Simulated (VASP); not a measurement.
A run of VASP 6.6.1 is set up as follows.

INCAR

```
SYSTEM = Co
ALGO = Normal
EDIFF = 1E-6
ENCUT = 520
GGA = RE
ISIF = 2
ISMEAR = -1
LASPH = .True.
LCHARG = .False.
LREAL = .False.
LWAVE = .False.
NBANDS = 10
NELM = 80
PREC = Accurate
SIGMA = 0.1
```

Contents of KPOINTS:

```
k-points
0
Gamma
  18 18 18
  0 0 0
```

The input POSCAR:

```
Co
1.0
   -1.3723293793      1.3723293793      1.3723293793
    1.3723293793     -1.3723293793      1.3723293793
    1.3723293793      1.3723293793     -1.3723293793
Co
1
Direct
    0.0000000000      0.0000000000      0.0000000000
```

Potentials or basis: VASP PAW PBE potentials, release 64 (Co).

Launch:

```console
$ cat potpaw_PBE.64/Co/POTCAR > POTCAR
$ mpirun -np 1 vasp_std > vasp.out
```

Problem. Estimate the pressure.

Solution. 9.2 GPa.

Caveat: the PAW data sets were made with another functional, which shifts forces and pressure a little; the run has no spin polarisation. Spin polarisation is off, so any magnetic state and its effect on volume and gap are missing.

Cost: the revPBE single point behind this needed 30 s of wall time on one MPI rank of AMD EPYC 7R43 (Zen 3). The host was shared with other jobs.
